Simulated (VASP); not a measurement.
Here is a VASP 6.6.1 calculation.

The input INCAR:

```
ALGO = Fast
EDIFF = 1E-6
ENCUT = 520
GGA = PE
ISIF = 2
ISMEAR = 0
LASPH = True
LCHARG = True
LELF = True
LREAL = False
LVHAR = True
LWAVE = False
NBANDS = 36
NELM = 60
PREC = Accurate
SIGMA = 0.1
```

Contents of KPOINTS:

```
k-points
0
Gamma
  6 6 6
```

The input POSCAR:

```
Rb2YGa2
1.0
   -2.3774949569      2.3774949569      6.2379818177
    2.3774949569     -2.3774949569      6.2379818177
    2.3774949569      2.3774949569     -6.2379818177
Rb Y Ga
2 1 2
Direct
    0.2500000000      0.7500000000      0.5000000000
    0.7500000000      0.2500000000      0.5000000000
    0.0000000000      0.0000000000      0.0000000000
    0.6260000000      0.6260000000      0.0000000000
    0.3740000000      0.3740000000      0.0000000000
```

Potentials or basis: VASP PAW PBE potentials, release 64 (Rb_sv, Y_sv, Ga_d).

The run is started by

```console
$ cat potpaw_PBE.64/Rb_sv/POTCAR potpaw_PBE.64/Y_sv/POTCAR potpaw_PBE.64/Ga_d/POTCAR > POTCAR
$ mpirun -np 1 vasp_std > vasp.out
```

Question: Predict the band gap on the k mesh.

Answer: Zero (an odd number of electrons rules out a gap without spin polarisation).

Question: Estimate the largest force.

Answer: 4.011 eV/Å.

Question: What does it give for the pressure?

Answer: 10.4 GPa.

Forces in eV/Å, atoms in the order of the input:
```
Rb   0.000  0.000  0.000
Rb   0.000  0.000  0.000
Y    0.000  0.000  0.000
Ga   0.000  0.000 -4.011
Ga   0.000  0.000  4.011
```

Caveat: the cell stands under pressure; forces of over 1 eV/Å act on the atoms, so gaps and moduli don't describe the material at rest.

Time and hardware: the PBE single point behind this (5 atoms in its input) took 14 min (wall time) on one MPI rank of Intel Xeon Platinum 8488C (Sapphire Rapids). The host was shared with other jobs, which can slow a run.
